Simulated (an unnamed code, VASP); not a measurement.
# Ni in VASP and in the unnamed code

```xyz
2
Lattice="2.4461 0.0000 0.0000 -1.2231 2.1184 0.0000 0.0000 0.0000 4.0186" Properties=species:S:1:pos:R:3 pbc="T T T"
Ni    0.0000    1.4123    1.0046
Ni    1.2231    0.7061    3.0139
```

Alike in both runs: functional PBEsol; k mesh 20 × 20 × 11; occupations fermi-dirac, width 0.05 eV; collinear spin.

The unnamed code relaxed the structure, and its values are those at the end. VASP's run is a single point on that final structure, the one shown.

|  | VASP | unnamed code |
| --- | --- | --- |
| version | VASP 6.6.1 | unnamed code |
| potentials or method | VASP PAW PBE potentials, release 64 (Ni) | PAW with the unnamed code's default frozen-core files, scalar-relativistic |
| plane-wave cutoff (eV) | 520 | 420 |
| valence electrons in the cell | 20 | 36 |

The unnamed code gave:

| Item | Value |
| --- | --- |
| pressure (GPa) | 0.0 |
| net moment per atom (μB) | 0.62 |
| size of the moment on the site where the two differ most (μB) | 0.66 |

Question: Estimate VASP's values.

Answer: Pressure (GPa): -0.2; net moment per atom (μB): 0.61; size of the moment on the site where the two differ most (μB): 0.62.

VASP's potentials were made for PBE, not for PBEsol. Site moments also hang on the region over which each program counts them. VASP's potentials hold 20 valence electrons a cell and the unnamed code's 36, so a difference there can come from the potentials and not from the codes.

Run times:

|  | VASP | unnamed code |
| --- | --- | --- |
| wall time | not given | 47 s |
| run on | 1 core | 2 threads |
| processor | Intel Xeon Platinum 8375C (Ice Lake) | Arm Neoverse V1 |
| launch command | `mpirun -np 1 vasp_std > vasp.out` | `dft run input.yaml --threads 2 --pin off --max-ram 6144MiB --backend cpu --events-out ev --progress --plain --runs-dir out` |

Each time is that of a single run on a shared host, so it is rough. The unnamed code's time covers its whole relaxation, of 6 steps. The unnamed code was a development build. These times show the scale of the cost.
